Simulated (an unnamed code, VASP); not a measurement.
**HfSiO4: VASP beside the unnamed code**

```
Hf Si O
1.0
    -2.09373    2.28890    3.70838
     2.09373   -2.28890    3.70838
     2.09373    2.28890   -3.70838
Hf Si O
1 1 4
Direct
  0.00000 0.00000 0.00000
  0.50000 0.00000 0.50000
  0.64000 0.09900 0.95900
  0.14000 0.68100 0.04100
  0.36000 0.31900 0.45900
  0.86000 0.90100 0.54100
```

Alike in both runs: task single point; functional PBE; k mesh 6 × 6 × 6; occupations gaussian, width 0.1 eV; no spin polarisation.

|  | VASP | unnamed code |
| --- | --- | --- |
| version | VASP 6.6.1 | unnamed code |
| potentials or method | VASP PAW PBE potentials, release 64 (Hf_pv, Si, O) | scalar-relativistic, plane waves, PAW |
| plane-wave cutoff (eV) | 600 | 420 |
| valence electrons in the cell | 38 | 54 |

The unnamed code gave:

```
gap on the k mesh at the Fermi level (eV) : 4.92
least direct gap on the mesh (eV)         : 5.24
rms of the force components (eV/Å)        : 7.870
```

**Question.** What did VASP give for the same quantities?

**Answer.** gap on the k mesh at the Fermi level (eV): 4.95; least direct gap on the mesh (eV): 5.21; rms of the force components (eV/Å): 8.062.

Atom by atom the forces differ by 0.193 eV/Å (rms over components). VASP's potentials hold 38 valence electrons a cell and the unnamed code's 54, so a difference there can come from the potentials and not from the codes.

Spin-orbit coupling is off throughout.

How long it took:

- unnamed code: 20 s of wall time on 1 thread of an Intel Xeon at 2.5 GHz (Skylake/Cascade Lake), started by `dft run input.yaml --threads 1 --pin off --max-ram 2560MiB --backend cpu --events-out ev --progress --plain --runs-dir out`.

Each time is that of a single run on a host shared with other jobs, which can slow it. A run may also have computed things that aren't shown. The unnamed code was a development build.
